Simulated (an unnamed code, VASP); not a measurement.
**Two plane-wave programs on Mo**

The input INCAR:

```
ALGO = Fast ; EDIFF = 1E-6
EDIFFG = -0.01 ; ENCUT = 600
GGA = PE ; IBRION = 2
ISIF = 3 ; ISMEAR = 0
KPAR = 4 ; LASPH = T
LCHARG = F ; LREAL = F
LWAVE = F ; NELM = 100
NSW = 100 ; PREC = Accurate
SIGMA = 0.1
```

The input KPOINTS:

```
k-points
0
Gamma
  18 18 2
```

File POSCAR:

```
Mo
1.0
    2.7757854386      0.0000000000      0.0000000000
   -1.3878927193      2.4039007052      0.0000000000
    0.0000000000      0.0000000000     19.2702902659
Mo
8
Direct
    0.0000000000      0.0000000000      0.6875545881
    0.3333333333      0.6666666667      0.8123734736
    0.6666666667      0.3333333333      0.9377993364
    0.3333333333      0.6666666667      0.0622006636
    0.6666666667      0.3333333333      0.1876265264
    0.0000000000      0.0000000000      0.3124454119
    0.3333333333      0.6666666667      0.4378056635
    0.6666666667      0.3333333333      0.5621943365
```

Input for the unnamed code:

```yaml
crystal:
  lattice:
    - [2.7757854386, 0.0, 0.0]
    - [-1.3878927193, 2.4039007052, 0.0]
    - [0.0, 0.0, 19.2702902659]
  atoms:
    - { symbol: Mo, position: [0.0, 0.0, 0.6875545881] }
    - { symbol: Mo, position: [0.3333333333, 0.6666666667, 0.8123734736] }
    - { symbol: Mo, position: [0.6666666667, 0.3333333333, 0.9377993364] }
    - { symbol: Mo, position: [0.3333333333, 0.6666666667, 0.0622006636] }
    - { symbol: Mo, position: [0.6666666667, 0.3333333333, 0.1876265264] }
    - { symbol: Mo, position: [0.0, 0.0, 0.3124454119] }
    - { symbol: Mo, position: [0.3333333333, 0.6666666667, 0.4378056635] }
    - { symbol: Mo, position: [0.6666666667, 0.3333333333, 0.5621943365] }
basis:
  ecutwfc: 420
kpoints:
  mp_grid: { grid: [18, 18, 2] }
hamiltonian:
  xc: pbe
scf:
  occupations: { method: gaussian, width: 0.1 }
output:
  forces: true
  stress: true
  eigenvalues: true
  write_density: true
  write_potential: true
  elf: true
  volumetric_format: npy
relax:
  adjacent_minimum: "off"
  f_tol: 0.01
  max_steps: 80
  cell: { stress_tol: 0.05 }
```

Alike in both runs: task relaxation of cell and atoms; functional PBE; k mesh 18 × 18 × 2; occupations gaussian, width 0.1 eV; no spin polarisation.

```csv
,VASP,unnamed code
version,VASP 6.6.1,unnamed code
potentials or method,"VASP PAW PBE potentials, release 64 (Mo_sv)","scalar-relativistic, plane waves, PAW"
plane-wave cutoff (eV),600,420
valence electrons in the cell,112,112
```

The unnamed code gave:

| Quantity | Value |
| --- | --- |
| gap on the k mesh at the Fermi level, each at its own relaxed structure (eV) | none |
| relaxed volume (Å³/atom) | 16.08 |
| relaxed length of the cell vector where the two differ most in proportion (Å) | 2.774 |

**Question.** Which values does VASP return?

**Answer.** gap on the k mesh at the Fermi level, each at its own relaxed structure (eV): none; relaxed volume (Å³/atom): 16.10; relaxed length of the cell vector where the two differ most in proportion (Å): 2.776.

A gap of «none» marks a metal or a gap that the smearing closes.

Run times:

|  | unnamed code | VASP |
| --- | --- | --- |
| wall time | 106 s | not given |
| run on | 4 threads | 4 cores (one MPI rank each) |
| processor | Intel Xeon at 2.5 GHz (Skylake/Cascade Lake) | virtual AMD Turin |
| launch command | `dft run input.yaml --threads 4 --pin off --max-ram 8192MiB --backend cpu --events-out ev --progress --plain --runs-dir out` | `mpirun -np 4 vasp_std > vasp.out` |

Each time is that of a single run on a shared host, so it is rough. The unnamed code's time covers its whole relaxation, of 6 steps. The unnamed code was a development build. These times show the scale of the cost.
